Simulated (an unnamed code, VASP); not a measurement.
# Two plane-wave programs on BaS

```xyz
2
Lattice="3.7199 0.0000 0.0000 0.0000 3.7199 0.0000 0.0000 0.0000 3.7199" Properties=species:S:1:pos:R:3 pbc="T T T"
Ba    0.0000    0.0000    0.0000
S     1.8599    1.8599    1.8599
```

Change from the starting cell: hydrostatic strain -3.0%.

Alike in both runs: task single point; functional PBE; k mesh 6 × 6 × 6; occupations fermi-dirac, width 0.02 eV; no spin polarisation.

|  | VASP | unnamed code |
| --- | --- | --- |
| version | VASP 6.6.1 | unnamed code |
| potentials or method | VASP PAW PBE potentials, release 64 (Ba_sv, S) | plane waves, PAW |
| plane-wave cutoff (eV) | 520 | 420 |
| valence electrons in the cell | 16 | 16 |

|  | VASP | unnamed code | unnamed code less VASP |
| --- | --- | --- | --- |
| gap on the k mesh at the Fermi level (eV) | 1.27 | 1.43 | +0.160 |
| pressure (GPa) | 6.7 | 5.4 | -1.36 |

Neither program's run includes spin-orbit coupling.

Cost of the runs:

- unnamed code: 0.33 s of wall time on 4 threads (processor not recorded), started by `dft run input.yaml --threads 4 --pin off --max-ram 3686MiB --backend cpu --events-out ev --progress --plain --runs-dir out`.

Each run was timed once on a host shared with other jobs, which can slow it. A run may also have computed things that aren't shown. The unnamed code was a development build.
